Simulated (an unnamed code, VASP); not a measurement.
## TiAl3H: VASP beside the unnamed code

```
Al Ti H
1.0
     5.01332    0.00000    0.00000
     2.16500    4.52174    0.00000
     0.00000    0.00000   22.06772
Al Ti H
6 2 2
Direct
  0.50000 0.00000 0.18126
  0.00000 0.50000 0.18126
  0.00000 0.00000 0.24180
  0.00000 0.50000 0.30612
  0.50000 0.00000 0.30612
  0.50000 0.50000 0.36559
  0.50000 0.50000 0.24180
  0.00000 0.00000 0.36244
  0.00000 0.92520 0.48341
  0.00000 0.07480 0.48341
```

Alike in both runs: task single point; functional LDA; k mesh 6 × 6 × 1; occupations gaussian, width 0.1 eV; no spin polarisation.

|  | VASP | unnamed code |
| --- | --- | --- |
| version | VASP 6.6.1 | unnamed code |
| potentials or method | VASP PAW LDA potentials, release 64 (Al, Ti_sv, H) | scalar-relativistic, plane waves, PAW |
| plane-wave cutoff (eV) | 520 | 420 |
| valence electrons in the cell | 44 | 44 |

|  | VASP | unnamed code | unnamed code less VASP |
| --- | --- | --- | --- |
| gap on the k mesh at the Fermi level (eV) | none | none | - |
| rms of the force components (eV/Å) | 0.346 | 0.346 | -0.0001 |

The unnamed code warns that its potentials were made for another functional, while VASP's fit it. LDA's correlation is that of Perdew and Zunger in VASP and of Perdew and Wang (1992) in the unnamed code. A gap of «none» marks a metal or a gap that the smearing closes.

Run times:

- unnamed code: 39 s of wall time on 1 thread of an Arm Neoverse V1, started by `dft run input.yaml --threads 1 --pin off --max-ram 3072MiB --backend cpu --events-out ev --progress --plain --runs-dir out`.

Each time is that of a single run on a host shared with other jobs, which can slow it. A run may also have computed things that aren't shown. The unnamed code was a development build.
